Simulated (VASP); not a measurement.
# W in VASP: notebook, part 2 of 2

VASP 6.6.1.

## 4. Relaxation of the atoms, PBE (16.74 Å³/atom)

This run uses another cell than the first one, of 16.74 Å³/atom.

INCAR reads:

```
PREC = Accurate ; ENCUT = 520
EDIFF = 1E-6 ; ISMEAR = -1
SIGMA = 0.05 ; LREAL = False
LASPH = True ; NELM = 60
ALGO = Normal ; ISIF = 2
LWAVE = False ; LCHARG = False
GGA = PE ; IBRION = 2
NSW = 80 ; EDIFFG = -0.02
KPAR = 4
```

KPOINTS reads:

```
Automatic mesh
0
Gamma
  9 9 9
```

POSCAR reads:

```
W
1.0
    5.1166632327      0.0000000000      0.0000000000
    0.0000000000      5.1166632327      0.0000000000
    0.0000000000      0.0000000000      5.1166632327
W
8
Direct
    0.0000000000      0.0000000000      0.0000000000
    0.5000000000      0.5000000000      0.5000000000
    0.0000000000      0.5000000000      0.2500000000
    0.0000000000      0.5000000000      0.7500000000
    0.2500000000      0.0000000000      0.5000000000
    0.7500000000      0.0000000000      0.5000000000
    0.5000000000      0.7500000000      0.0000000000
    0.5000000000      0.2500000000      0.0000000000
```

Potentials or basis: VASP PAW PBE potentials, release 64 (W_sv).

Started as:

```sh
> cat potpaw_PBE.64/W_sv/POTCAR > POTCAR
> mpirun -np 4 vasp_std > vasp.out
```

OUTCAR:

```text
PREC = Accurate
   ENCUT = 520
   EDIFF = 1E-6
   ISMEAR = -1
   LREAL = False
   LASPH = True
   NELM = 60
   ISIF = 2
   GGA = PE
   IBRION = 2
   NSW = 80
   EDIFFG = -0.02

 ion  position               nearest neighbor table
   1  0.000  0.000  0.000-   3 2.86   4 2.86   5 2.86   6 2.86   7 2.86   8 2.86   5 2.86   6 2.86
                             3 2.86   4 2.86   7 2.86   8 2.86
   2  0.500  0.500  0.500-   3 2.86   4 2.86   5 2.86   6 2.86   7 2.86   8 2.86   7 2.86   8 2.86
                             5 2.86   6 2.86   3 2.86   4 2.86
   3  0.000  0.500  0.250-   4 2.56   4 2.56   1 2.86   2 2.86   1 2.86   2 2.86   8 3.13   5 3.13
                             6 3.13   5 3.13   6 3.13   7 3.13   7 3.13   8 3.13
   4  0.000  0.500  0.750-   3 2.56   3 2.56   1 2.86   2 2.86   1 2.86   2 2.86   8 3.13   5 3.13
                             6 3.13   5 3.13   6 3.13   7 3.13   7 3.13   8 3.13
   5  0.250  0.000  0.500-   6 2.56   6 2.56   1 2.86   1 2.86   2 2.86   2 2.86   8 3.13   4 3.13
                             7 3.13   8 3.13   3 3.13   3 3.13   4 3.13   7 3.13
   6  0.750  0.000  0.500-   5 2.56   5 2.56   1 2.86   1 2.86   2 2.86   2 2.86   8 3.13   4 3.13
                             7 3.13   8 3.13   3 3.13   3 3.13   4 3.13   7 3.13
   7  0.500  0.750  0.000-   8 2.56   8 2.56   1 2.86   2 2.86   2 2.86   1 2.86   3 3.13   4 3.13
                             5 3.13   6 3.13   5 3.13   6 3.13   3 3.13   4 3.13
   8  0.500  0.250  0.000-   7 2.56   7 2.56   1 2.86   2 2.86   2 2.86   1 2.86   3 3.13   4 3.13
                             5 3.13   6 3.13   5 3.13   6 3.13   3 3.13   4 3.13

  LATTYP: Found a simple cubic cell.
 ALAT       =     5.1166632327

  Lattice vectors:

 A1 = (   5.1166632327,   0.0000000000,   0.0000000000)
 A2 = (   0.0000000000,   5.1166632327,   0.0000000000)
 A3 = (   0.0000000000,   0.0000000000,   5.1166632327)

Analysis of symmetry for initial positions (statically):
=====================================================================
 Subroutine PRICEL returns:
 Original cell was already a primitive cell.

 Routine SETGRP: Setting up the symmetry group for a
 simple cubic supercell.

 Subroutine GETGRP returns: Found 48 space group operations
 (whereof 24 operations were pure point group operations)
 out of a pool of 48 trial point group operations.

The static configuration has the point symmetry T_h .
 The point group associated with its full space group is O_h .

Analysis of symmetry for dynamics (positions and initial velocities):
=====================================================================
 Subroutine PRICEL returns:
 Original cell was already a primitive cell.

 Routine SETGRP: Setting up the symmetry group for a
 simple cubic supercell.

 Subroutine GETGRP returns: Found 48 space group operations
 (whereof 24 operations were pure point group operations)
 out of a pool of 48 trial point group operations.

The dynamic configuration has the point symmetry T_h .
 The point group associated with its full space group is O_h .

 Subroutine INISYM returns: Found 48 space group operations
 (whereof 24 operations are pure point group operations),
 and found     1 'primitive' translations

----------------------------------------------------------------------------------------

                                     Primitive cell

  volume of cell :     133.9555

  direct lattice vectors                    reciprocal lattice vectors
     5.116663233  0.000000000  0.000000000     0.195439871  0.000000000  0.000000000
     0.000000000  5.116663233  0.000000000     0.000000000  0.195439871  0.000000000
[... 84 lines left out ...]
   ions per type =               8
   NGX,Y,Z   is equivalent  to a cutoff of  13.00, 13.00, 13.00 a.u.
   NGXF,Y,Z  is equivalent  to a cutoff of  25.99, 25.99, 25.99 a.u.
 SYSTEM =  unknown system
   PREC   = accura    normal or accurate (medium, high low for compatibility)
   ISTART =      0    job   : 0-new  1-cont  2-samecut
   ICHARG =      2    charge: 1-file 2-atom 10-const
   ISPIN  =      1    spin polarized calculation?
   LNONCOLLINEAR =      F non collinear calculations
   LSORBIT =      F    spin-orbit coupling
   LASPH  =      T    aspherical Exc in radial PAW
   ENCUT  =  520.0 eV  38.22 Ry    6.18 a.u.   9.51  9.51  9.51*2*pi/ulx,y,z
   NELM   =     60;   NELMIN=  2; NELMDL= -5     # of ELM steps
   EDIFF  = 0.1E-05   stopping-criterion for ELM
   LREAL  =      F    real-space projection
   EDIFFG = -.2E-01   stopping-criterion for IOM
   NSW    =     80    number of steps for IOM
   IBRION =      2    ionic relax: 0-MD 1-quasi-New 2-CG
   NFREE  =      1    steps in history (QN), initial steepest desc. (CG)
   ISIF   =      2    stress and relaxation
   ISYM   =      2    0-nonsym 1-usesym 2-fastsym
   POTIM  = 0.5000    time-step for ionic-motion
   TEBEG  =    0.0;   TEEND  =   0.0 temperature during run
   PSTRESS=    0.0 pullay stress
   NELECT =     112.0000    total number of electrons
   NUPDOWN=      -1.0000    fix difference up-down
   EMIN   =  10.00;   EMAX   =-10.00  energy-range for DOS
   EFERMI =   0.00;   METHOD = LEGACY
   ISMEAR =    -1;   SIGMA  =   0.05  broadening in eV -4-tet -1-fermi 0-gaus
   EFERMI_NEDOS =   21; number of points for ismear=-14 and -15
   IALGO  =     38    algorithm
   IMIX   =      4    mixing-type and parameters
     AMIX     =   0.40;   BMIX     =  1.00
     AMIX_MAG =   1.60;   BMIX_MAG =  1.00
  volume/ion in A,a.u.               =      16.74       113.00
  Fermi-wavevector in a.u.,A,eV,Ry     =   1.542271  2.914469 32.362812  2.378600
  Thomas-Fermi vector in A             =   2.648099
   LORBIT       =      0    0 simple, 1 ext, 2 COOP (PROOUT), +10 PAW based schemes
   GGA     = PE    functional components
   LHFCALC =     F    Hartree Fock is set to
   AEXX    =    0.0000 exact exchange contribution
   IVDW    =     0    specifies the selected vdW correction
   LEPSILON=     F    determine dielectric tensor
   LRPA    =     F    only Hartree local field effects (RPA)
 conjugate gradient relaxation of ions
 non-spin polarized calculation
  energy-cutoff  :      520.00
  volume of cell :      133.96
 maximum number of plane-waves:      3695
 NGX is ok and might be reduce to    40

 number of electron     112.0000021 magnetization

 Free energy of the ion-electron system (eV)
  ---------------------------------------------------
  ext. energy  EPLUGINS =         0.00000000
  ---------------------------------------------------
  free energy    TOTEN  =      -102.85967904 eV

  energy without entropy =     -102.83266598  energy(sigma->0) =     -102.84617251

 E-fermi :  10.4560     XC(G=0): -13.3190

 val. band max:       10.4364845340   @ k =   0.3333   0.1111   0.0000
 cond. band min:      10.4601985682   @ k =   0.2222   0.0000   0.0000
 fundamental gap:      0.0237140342
 Fermi energy:        10.4559550666

 k-point     1 :       0.0000    0.0000    0.0000
  band No.  band energies     occupation
      1     -63.6439      2.00000
      2     -63.6057      2.00000
      3     -63.6057      2.00000
      4     -63.4825      2.00000
      5     -63.4825      2.00000
      6     -63.4825      2.00000
[... 1669 lines left out ...]
     66      13.2558      0.00000
     67      13.3426      0.00000

 [... further k-points ...]

------------------------ aborting loop because EDIFF is reached ----------------------------------------

  FORCE on cell =-STRESS in cart. coord.  units (eV):
  Direction    XX          YY          ZZ          XY          YZ          ZX
  --------------------------------------------------------------------------------------
  -------------------------------------------------------------------------------------
  Total       -4.7462898     -4.7462898     -4.7462898     -0.0000000      0.0000000      0.0000000
  in kB      -56.7680963    -56.7680963    -56.7680963     -0.0000000      0.0000000      0.0000000
  external PRESSURE =     -56.7680963 kB  Pullay stress =       0.0000000 kB

 VOLUME and BASIS-vectors are now :
 -----------------------------------------------------------------------------
  energy-cutoff  :      520.00
  volume of cell :      133.96
      direct lattice vectors                 reciprocal lattice vectors
     5.116663233  0.000000000  0.000000000     0.195439871  0.000000000  0.000000000
     0.000000000  5.116663233  0.000000000     0.000000000  0.195439871  0.000000000
     0.000000000  0.000000000  5.116663233     0.000000000  0.000000000  0.195439871

 POSITION                                       TOTAL-FORCE (eV/Angst)
 -----------------------------------------------------------------------------------
      0.00000      0.00000      0.00000         0.000000      0.000000      0.000000
      2.55833      2.55833      2.55833         0.000000      0.000000      0.000000
      0.00000      2.55833      1.27917        -0.000000     -0.000000      0.000000
      0.00000      2.55833      3.83750         0.000000     -0.000000      0.000000
      1.27917      0.00000      2.55833         0.000000      0.000000      0.000000
      3.83750      0.00000      2.55833        -0.000000     -0.000000      0.000000
      2.55833      3.83750      0.00000        -0.000000     -0.000000      0.000000
      2.55833      1.27917      0.00000         0.000000      0.000000     -0.000000
 -----------------------------------------------------------------------------------
    total drift:                               -0.000000     -0.000000      0.000000

  FREE ENERGIE OF THE ION-ELECTRON SYSTEM (eV)
  ---------------------------------------------------
  free  energy   TOTEN  =      -102.8596790385 eV

  energy  without entropy=     -102.8326659764  energy(sigma->0) =     -102.84617251

 reached required accuracy - stopping structural energy minimisation
```

Run time: 47 s. Hardware: 4 MPI ranks of Intel Xeon 6975P-C (Granite Rapids), shared host; peak memory 0.37 GiB.

Results:

```
Free energy             : -102.8597 eV
Pressure after relaxing : -5.7 GPa
Band gap on the k mesh  : zero (bands 56 and 57 overlap by 0.68 eV)
```

Final structure:
```
W
1.0
     5.11666    0.00000    0.00000
     0.00000    5.11666    0.00000
     0.00000    0.00000    5.11666
W
8
Direct
  0.00000 0.00000 0.00000
  0.50000 0.50000 0.50000
  0.00000 0.50000 0.25000
  0.00000 0.50000 0.75000
  0.25000 0.00000 0.50000
  0.75000 0.00000 0.50000
  0.50000 0.75000 0.00000
  0.50000 0.25000 0.00000
```

Levels at points of the mesh, in eV from the Fermi level:
| k point | band 52 | band 53 | band 54 | band 55 | band 56 | band 57 | band 58 | band 59 | band 60 | band 61 |
| --- | --- | --- | --- | --- | --- | --- | --- | --- | --- | --- |
| (0.00, 0.00, 0.00) | -2.03 | -1.41 | -1.41 | -0.43 | -0.43 | -0.43 | 1.57 | 1.57 | 1.57 | 1.60 |

Caveat: the relaxation stopped at its first step, so nothing moved; spin-orbit coupling is left out, which moves the levels of the heavy elements.

## 5. Relaxation of the atoms, PBE (17.07 Å³/atom)

This run uses another cell than the first one, of 17.07 Å³/atom.

INCAR reads:

```
SYSTEM = W
ALGO = Normal
EDIFF = 1E-7
EDIFFG = -0.02
ENCUT = 520
GGA = PE
IBRION = 2
ISIF = 2
ISMEAR = -1
KPAR = 4
LASPH = .True.
LCHARG = .False.
LREAL = .False.
LWAVE = .False.
NELM = 60
NSW = 80
PREC = Accurate
SIGMA = 0.05
```

KPOINTS reads:

```
k-points
0
Gamma
  9 9 9
  0 0 0
```

POSCAR, as its differences from that of step 4:

```diff
@@ -2,5 +2,5 @@
 1.0
-    5.1166632327      0.0000000000      0.0000000000
-    0.0000000000      5.1166632327      0.0000000000
-    0.0000000000      0.0000000000      5.1166632327
+    5.1498892496      0.0000000000      0.0000000000
+    0.0000000000      5.1498892496      0.0000000000
+    0.0000000000      0.0000000000      5.1498892496
 W
```

Started as:

```sh
> cat potpaw_PBE.64/W_sv/POTCAR > POTCAR
> mpirun -np 4 vasp_std > vasp.out
```

Run time: 52 s. Hardware: 4 MPI ranks of Intel Xeon 6975P-C (Granite Rapids), shared host; peak memory 0.35 GiB.

Results (log left out):

```yaml
Free_energy: -102.7253 eV
Pressure_after_relaxing: -10.8 GPa
Band_gap_on_the_k_mesh: zero (bands 56 and 57 overlap by 0.63 eV)
```

Final structure:
```cif
data_structure
_symmetry_space_group_name_H-M 'P 1'
_symmetry_Int_Tables_number 1
_cell_length_a 5.1499
_cell_length_b 5.1499
_cell_length_c 5.1499
_cell_angle_alpha 90.000
_cell_angle_beta 90.000
_cell_angle_gamma 90.000
_cell_volume 136.58
loop_
_atom_site_label
_atom_site_type_symbol
_atom_site_fract_x
_atom_site_fract_y
_atom_site_fract_z
_atom_site_occupancy
W1 W 0.00000 0.00000 0.00000 1
W2 W 0.50000 0.50000 0.50000 1
W3 W 0.00000 0.50000 0.25000 1
W4 W 0.00000 0.50000 0.75000 1
W5 W 0.25000 0.00000 0.50000 1
W6 W 0.75000 0.00000 0.50000 1
W7 W 0.50000 0.75000 0.00000 1
W8 W 0.50000 0.25000 0.00000 1
```

Levels at points of the mesh, in eV from the Fermi level:
```csv
k point,band 54,band 55,band 56,band 57,band 58,band 59
"(0.00, 0.00, 0.00)",-1.37,-0.41,-0.41,-0.41,1.53,1.53
```

Caveat: the relaxation stopped at its first step, so nothing moved; spin-orbit coupling is left out, which moves the levels of the heavy elements.

## 6. Summary

| cell | gap on the mesh (eV) | pressure (GPa) |
| --- | --- | --- |
| atoms relaxed from a = 5.083, b = 5.083, c = 4.981 Å, 8 atoms | none | 6.4 |
| atoms relaxed from a = 5.083 Å, 8 atoms | none | 0.0 |
| atoms relaxed from a = 5.117 Å, 8 atoms | none | -5.7 |
| atoms relaxed from a = 5.150 Å, 8 atoms | none | -10.8 |

Alike in all rows: task relaxation of the atoms; level PBE; potentials or basis VASP PAW PBE potentials, release 64 (W_sv); no spin polarisation; k mesh 9 × 9 × 9; cutoff (eV) 520; smearing fermi-dirac 0.05 eV.

Caveats: spin-orbit coupling is left out, which moves the levels of the heavy elements; the relaxation stopped at its first step, so nothing moved (at least some runs).

Absolute energies hang on the potentials; compare differences alone.

The gap in the log of VASP goes by the Fermi energy; the results here count the filled bands.